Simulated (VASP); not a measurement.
# Cd2I3 (P4/mmm) in VASP: notebook, part 2 of 2

VASP 6.6.1.

### 4 Single point, PBE

This run uses another cell than the first one, of 45.20 Å³/atom.

Input file INCAR:

```
ALGO = Normal
EDIFF = 1E-6
ENCUT = 520
GGA = PE
ISIF = 2
ISMEAR = 0
LASPH = T
LCHARG = F
LREAL = F
LWAVE = F
NBANDS = 30
NELM = 60
PREC = Accurate
SIGMA = 0.1
```

Input file KPOINTS:

```
k-points
0
Gamma
  6 6 6
```

Input file POSCAR:

```
Cd2I3
1.0
    6.0852115974      0.0000000000      0.0000000000
    0.0000000000      6.0852115974      0.0000000000
    0.0000000000      0.0000000000      6.1032259297
Cd I
2 3
Direct
    0.0000000000      0.5000000000      0.0000000000
    0.5000000000      0.0000000000      0.0000000000
    0.0000000000      0.0000000000      0.5000000000
    0.5000000000      0.5000000000      0.5000000000
    0.0000000000      0.0000000000      0.0000000000
```

Potentials or basis: VASP PAW PBE potentials, release 64 (Cd, I).

Run with:

```sh
> cat potpaw_PBE.64/Cd/POTCAR potpaw_PBE.64/I/POTCAR > POTCAR
> mpirun -np 1 vasp_std > vasp.out
```

OUTCAR:

```text
EDIFF = 1E-6
   ENCUT = 520
   GGA = PE
   ISIF = 2
   ISMEAR = 0
   LASPH = T
   LREAL = F
   NELM = 60
   PREC = Accurate

 ion  position               nearest neighbor table
   1  0.000  0.500  0.000-   5 3.04   5 3.04
   2  0.500  0.000  0.000-   5 3.04   5 3.04
   3  0.000  0.000  0.500-   5 3.05   5 3.05
   4  0.500  0.500  0.500-
   5  0.000  0.000  0.000-   1 3.04   2 3.04   1 3.04   2 3.04   3 3.05   3 3.05

  LATTYP: Found a simple tetragonal cell.
 ALAT       =     6.0852115974
 C/A-ratio  =     1.0029603461

  Lattice vectors:

 A1 = (   6.0852115974,   0.0000000000,   0.0000000000)
 A2 = (   0.0000000000,   6.0852115974,   0.0000000000)
 A3 = (   0.0000000000,   0.0000000000,   6.1032259297)

Analysis of symmetry for initial positions (statically):
=====================================================================
 Subroutine PRICEL returns:
 Original cell was already a primitive cell.

 Routine SETGRP: Setting up the symmetry group for a
 simple tetragonal supercell.

 Subroutine GETGRP returns: Found 16 space group operations
 (whereof 16 operations were pure point group operations)
 out of a pool of 16 trial point group operations.

The static configuration has the point symmetry D_4h.

Analysis of symmetry for dynamics (positions and initial velocities):
=====================================================================
 Subroutine PRICEL returns:
 Original cell was already a primitive cell.

 Routine SETGRP: Setting up the symmetry group for a
 simple tetragonal supercell.

 Subroutine GETGRP returns: Found 16 space group operations
 (whereof 16 operations were pure point group operations)
 out of a pool of 16 trial point group operations.

The dynamic configuration has the point symmetry D_4h.

 Subroutine INISYM returns: Found 16 space group operations
 (whereof 16 operations are pure point group operations),
 and found     1 'primitive' translations

----------------------------------------------------------------------------------------

                                     Primitive cell

  volume of cell :     226.0012

  direct lattice vectors                    reciprocal lattice vectors
     6.085211597  0.000000000  0.000000000     0.164332823  0.000000000  0.000000000
     0.000000000  6.085211597  0.000000000     0.000000000  0.164332823  0.000000000
     0.000000000  0.000000000  6.103225930     0.000000000  0.000000000  0.163847777

  length of vectors
     6.085211597  6.085211597  6.103225930     0.164332823  0.164332823  0.163847777

  position of ions in fractional coordinates (direct lattice)
     0.000000000  0.500000000  0.000000000
     0.500000000  0.000000000  0.000000000
     0.000000000  0.000000000  0.500000000
     0.500000000  0.500000000  0.500000000
     0.000000000  0.000000000  0.000000000

  ion indices of the primitive-cell ions
   primitive index   ion index
                 1           1
                 2           2
                 3           3
                 4           4
                 5           5

[... 20 lines left out ...]

 Subroutine IBZKPT returns following result:
 ===========================================

 Found     40 irreducible k-points:

 Following reciprocal coordinates:
            Coordinates               Weight
  0.000000  0.000000  0.000000      1.000000
  0.166667  0.000000  0.000000      4.000000
  0.333333  0.000000  0.000000      4.000000
  0.500000  0.000000  0.000000      2.000000
  0.166667  0.166667  0.000000      4.000000
  0.333333  0.166667  0.000000      8.000000
[... 16 lines left out ...]
  0.333333  0.000000  0.333333      8.000000
  0.500000  0.000000  0.333333      4.000000
 [... further k-points ...]
   k-points           NKPTS =     40   k-points in BZ     NKDIM =     40   number of bands    NBANDS=     30
   number of dos      NEDOS =    301   number of ions     NIONS =      5
   total plane-waves  NPLWV = 110592
   dimension x,y,z NGX =    48 NGY =   48 NGZ =   48
   dimension x,y,z NGXF=    96 NGYF=   96 NGZF=   96
   ions per type =               2   3
   NGX,Y,Z   is equivalent  to a cutoff of  13.11, 13.11, 13.07 a.u.
   NGXF,Y,Z  is equivalent  to a cutoff of  26.23, 26.23, 26.15 a.u.
 SYSTEM =  unknown system
   PREC   = accura    normal or accurate (medium, high low for compatibility)
   ISTART =      0    job   : 0-new  1-cont  2-samecut
   ICHARG =      2    charge: 1-file 2-atom 10-const
   ISPIN  =      1    spin polarized calculation?
   LNONCOLLINEAR =      F non collinear calculations
   LSORBIT =      F    spin-orbit coupling
   LASPH  =      T    aspherical Exc in radial PAW
   ENCUT  =  520.0 eV  38.22 Ry    6.18 a.u.  11.31 11.31 11.35*2*pi/ulx,y,z
   NELM   =     60;   NELMIN=  2; NELMDL= -5     # of ELM steps
   EDIFF  = 0.1E-05   stopping-criterion for ELM
   LREAL  =      F    real-space projection
   EDIFFG = 0.1E-04   stopping-criterion for IOM
   NSW    =      0    number of steps for IOM
   IBRION =     -1    ionic relax: 0-MD 1-quasi-New 2-CG
   NFREE  =      0    steps in history (QN), initial steepest desc. (CG)
   ISIF   =      2    stress and relaxation
   ISYM   =      2    0-nonsym 1-usesym 2-fastsym
   POTIM  = 0.5000    time-step for ionic-motion
   TEBEG  =    0.0;   TEEND  =   0.0 temperature during run
   PSTRESS=    0.0 pullay stress
   NELECT =      45.0000    total number of electrons
   NUPDOWN=      -1.0000    fix difference up-down
   EMIN   =  10.00;   EMAX   =-10.00  energy-range for DOS
   EFERMI =   0.00;   METHOD = LEGACY
   ISMEAR =     0;   SIGMA  =   0.10  broadening in eV -4-tet -1-fermi 0-gaus
   EFERMI_NEDOS =   21; number of points for ismear=-14 and -15
   IALGO  =     38    algorithm
   IMIX   =      4    mixing-type and parameters
     AMIX     =   0.40;   BMIX     =  1.00
     AMIX_MAG =   1.60;   BMIX_MAG =  1.00
  volume/ion in A,a.u.               =      45.20       305.03
  Fermi-wavevector in a.u.,A,eV,Ry     =   0.955965  1.806512 12.433948  0.913869
  Thomas-Fermi vector in A             =   2.084851
   LORBIT       =      0    0 simple, 1 ext, 2 COOP (PROOUT), +10 PAW based schemes
   GGA     = PE    functional components
   LHFCALC =     F    Hartree Fock is set to
   AEXX    =    0.0000 exact exchange contribution
   IVDW    =     0    specifies the selected vdW correction
   LEPSILON=     F    determine dielectric tensor
   LRPA    =     F    only Hartree local field effects (RPA)
 non-spin polarized calculation
 Gauss-broadening in eV      SIGMA  =   0.10
  energy-cutoff  :      520.00
  volume of cell :      226.00
 maximum number of plane-waves:      6112
 NGX is ok and might be reduce to    48

 number of electron      44.9999984 magnetization

 Free energy of the ion-electron system (eV)
  ---------------------------------------------------
  ext. energy  EPLUGINS =         0.00000000
  ---------------------------------------------------
  free energy    TOTEN  =        -5.10652190 eV

  energy without entropy =       -5.10211452  energy(sigma->0) =       -5.10431821

 E-fermi :   0.9591     XC(G=0):  -7.5832

 val. band max:        0.9432799299   @ k =   0.5000   0.1667   0.0000
 cond. band min:       0.9829075161   @ k =   0.3333   0.0000   0.0000
 fundamental gap:      0.0396275862
 Fermi energy:         0.9590839767

 k-point     1 :       0.0000    0.0000    0.0000
  band No.  band energies     occupation
      1     -13.3146      2.00000
      2     -10.4202      2.00000
      3      -9.8598      2.00000
      4      -7.3910      2.00000
      5      -7.3754      2.00000
      6      -7.2964      2.00000
[... 781 lines left out ...]
     29       5.0703      0.00000
     30       7.4857      0.00000

 [... further k-points ...]

------------------------ aborting loop because EDIFF is reached ----------------------------------------

  FORCE on cell =-STRESS in cart. coord.  units (eV):
  Direction    XX          YY          ZZ          XY          YZ          ZX
  --------------------------------------------------------------------------------------
  -------------------------------------------------------------------------------------
  Total        0.0349351      0.0349351     -0.0329249      0.0000000      0.0000000      0.0000000
  in kB        0.2476637      0.2476637     -0.2334127      0.0000000      0.0000000      0.0000000
  external PRESSURE =       0.0873049 kB  Pullay stress =       0.0000000 kB

 VOLUME and BASIS-vectors are now :
 -----------------------------------------------------------------------------
  energy-cutoff  :      520.00
  volume of cell :      226.00
      direct lattice vectors                 reciprocal lattice vectors
     6.085211597  0.000000000  0.000000000     0.164332823  0.000000000  0.000000000
     0.000000000  6.085211597  0.000000000     0.000000000  0.164332823  0.000000000
     0.000000000  0.000000000  6.103225930     0.000000000  0.000000000  0.163847777

 POSITION                                       TOTAL-FORCE (eV/Angst)
 -----------------------------------------------------------------------------------
      0.00000      3.04261      0.00000         0.000000      0.000000      0.000000
      3.04261      0.00000      0.00000         0.000000      0.000000      0.000000
      0.00000      0.00000      3.05161         0.000000      0.000000      0.000000
      3.04261      3.04261      3.05161         0.000000      0.000000      0.000000
      0.00000      0.00000      0.00000         0.000000      0.000000      0.000000
 -----------------------------------------------------------------------------------
    total drift:                                0.000000      0.000000      0.000000

  FREE ENERGIE OF THE ION-ELECTRON SYSTEM (eV)
  ---------------------------------------------------
  free  energy   TOTEN  =        -5.1065219045 eV

  energy  without entropy=       -5.1021145232  energy(sigma->0) =       -5.10431821
```

OSZICAR:

```text
N       E                     dE             d eps       ncg     rms          rms(c)
DAV:   1     0.274779527352E+03    0.27478E+03   -0.18198E+04  2400   0.122E+03
DAV:   2     0.125845060809E+02   -0.26220E+03   -0.25100E+03  2816   0.273E+02
DAV:   3    -0.623417763175E+01   -0.18819E+02   -0.18666E+02  2854   0.703E+01
DAV:   4    -0.655358313992E+01   -0.31941E+00   -0.31929E+00  2982   0.906E+00
DAV:   5    -0.655724842650E+01   -0.36653E-02   -0.36650E-02  2952   0.106E+00    0.107E+01
DAV:   6    -0.538689228573E+01    0.11704E+01   -0.12805E+00  2634   0.601E+00    0.682E+00
DAV:   7    -0.521680931065E+01    0.17008E+00   -0.30824E+00  2692   0.451E+00    0.233E+00
DAV:   8    -0.512518282284E+01    0.91626E-01   -0.14886E+00  2556   0.290E+00    0.260E+00
DAV:   9    -0.510692935054E+01    0.18253E-01   -0.17041E-01  2622   0.116E+00    0.595E-01
DAV:  10    -0.510557168688E+01    0.13577E-02   -0.15406E-02  2730   0.472E-01    0.374E-01
DAV:  11    -0.510819557541E+01   -0.26239E-02   -0.90938E-03  2634   0.291E-01    0.338E-01
DAV:  12    -0.510648263894E+01    0.17129E-02   -0.73295E-03  2592   0.173E-01    0.117E-01
DAV:  13    -0.510654725792E+01   -0.64619E-04   -0.94063E-04  2674   0.775E-02    0.590E-02
DAV:  14    -0.510653047713E+01    0.16781E-04   -0.72742E-05  2682   0.264E-02    0.359E-02
DAV:  15    -0.510652556473E+01    0.49124E-05   -0.85509E-06  2364   0.786E-03    0.250E-02
DAV:  16    -0.510652150881E+01    0.40559E-05   -0.26847E-05  2448   0.121E-02    0.634E-03
DAV:  17    -0.510652190448E+01   -0.39567E-06   -0.18099E-06  1940   0.466E-03
   1 F= -.51065219E+01 E0= -.51043182E+01  d E =-.440738E-02
```

stdout:

```text
POSCAR found type information on POSCAR CdI
 POSCAR found :  2 types and       5 ions
 scaLAPACK will be used
 LDA part: xc-table for (Slater+PW92), standard interpolation
 POSCAR, INCAR and KPOINTS ok, starting setup
 FFT: planning ... GRIDC
 FFT: planning ... GRID_SOFT
 FFT: planning ... GRID
 WAVECAR not read
 entering main loop
```

It took 2.3 min on 1 thread of Intel Xeon 6975P-C (Granite Rapids), shared host; peak memory 0.46 GiB.

What came out:

```yaml
Free_energy: -5.1065 eV
Pressure: 0.0 GPa
Band_gap_on_the_k_mesh: zero (an odd number of electrons rules out a gap without spin polarisation)
```

Levels at points of the mesh, in eV from the Fermi level:
```
           k point  band 19  band 20  band 21  band 22  band 23  band 24  band 25  band 26
(0.00, 0.00, 0.00)    -1.40    -1.29    -1.02    -0.34    -0.34     2.06     4.28     4.28
(0.50, 0.00, 0.00)    -1.06    -1.00    -0.86    -0.26     0.79     2.09     3.25     3.34
(0.50, 0.50, 0.00)    -0.90    -0.32    -0.32     1.21     1.28     1.28     2.11     2.77
(0.00, 0.00, 0.50)    -1.75    -1.75    -1.19    -0.33    -0.33    -0.13     2.88     3.35
(0.50, 0.00, 0.50)    -1.56    -1.47    -1.18    -0.98    -0.76     1.23     2.84     3.69
(0.50, 0.50, 0.50)    -1.78    -1.42    -0.19    -0.19     0.95     0.95     2.36     3.46
```

Caveat: spin-orbit coupling is left out, which moves the levels of the heavy elements; an odd number of electrons without spin polarisation forces a metal; a magnetic or distorted state may lie lower.

### 5 Summary

| cell | k mesh | gap on the mesh (eV) | pressure (GPa) |
| --- | --- | --- | --- |
| a = 5.910, b = 5.910, c = 6.120 Å, 5 atoms | 4 × 4 × 4 | none | 1.1 |
| a = 6.252, b = 6.252, c = 5.842 Å, 5 atoms | 4 × 4 × 4 | none | 0.1 |
| a = 6.085, b = 6.085, c = 6.103 Å, 5 atoms | 6 × 6 × 6 | none | 0.0 |

Alike in all rows: task single point; level PBE; potentials or basis VASP PAW PBE potentials, release 64 (Cd, I); no spin polarisation; cutoff (eV) 520; smearing gaussian 0.1 eV.

Caveats: spin-orbit coupling is left out, which moves the levels of the heavy elements; an odd number of electrons without spin polarisation forces a metal; a magnetic or distorted state may lie lower.

Total energies depend on the potentials used, so only differences within one code and one set of settings carry meaning.

The gap in the log of VASP goes by the Fermi energy; the results here count the filled bands.